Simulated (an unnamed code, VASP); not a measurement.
## Two plane-wave programs on SiGe5

```xyz
6
Lattice="3.0243 0.0000 0.0000 -1.5122 2.6191 0.0000 0.0000 0.0000 14.2206" Properties=species:S:1:pos:R:3 pbc="T T T"
Si    0.0000    0.0000    0.0000
Ge    1.5122    0.8730   12.0158
Ge    0.0000    0.0000    9.5543
Ge    1.5122    0.8730    7.1103
Ge    0.0000    0.0000    4.6663
Ge    1.5122    0.8730    2.2047
```

Change from the starting cell: species swapped into the MgCd5 type (P-6m2, No. 187).

Alike in both runs: task relaxation of cell and atoms; functional PBE; k mesh 12 × 12 × 4; occupations gaussian, width 0.1 eV; no spin polarisation.

```csv
,VASP,unnamed code
version,VASP 6.6.1,unnamed code
potentials or method,"VASP PAW PBE potentials, release 64 (Si, Ge_d)","scalar-relativistic, plane waves, PAW"
plane-wave cutoff (eV),600,420
valence electrons in the cell,74,74
```

|  | VASP | unnamed code | unnamed code less VASP |
| --- | --- | --- | --- |
| gap on the k mesh at the Fermi level, each at its own relaxed structure (eV) | none | none | - |
| relaxed volume (Å³/atom) | 18.65 | 18.59 | -0.059 |
| relaxed length of the cell vector where the two differ most in proportion (Å) | 14.374 | 14.352 | -0.0225 |

A gap of «none» marks a metal or a gap that the smearing closes.

Time and hardware:

|  | VASP | unnamed code |
| --- | --- | --- |
| wall time | not given | 144 s |
| run on | 1 core | 1 thread |
| processor | AMD EPYC 9R45 (Zen 5) | Arm Neoverse V1 |
| launch command | `mpirun -np 1 vasp_std > vasp.out` | `dft run input.yaml --threads 1 --pin off --max-ram 2560MiB --backend cpu --events-out ev --progress --plain --runs-dir out` |

Each time is that of a single run on a shared host, so it is rough. The unnamed code's time covers its whole relaxation, of 5 steps. The unnamed code was a development build. These times show the scale of the cost.
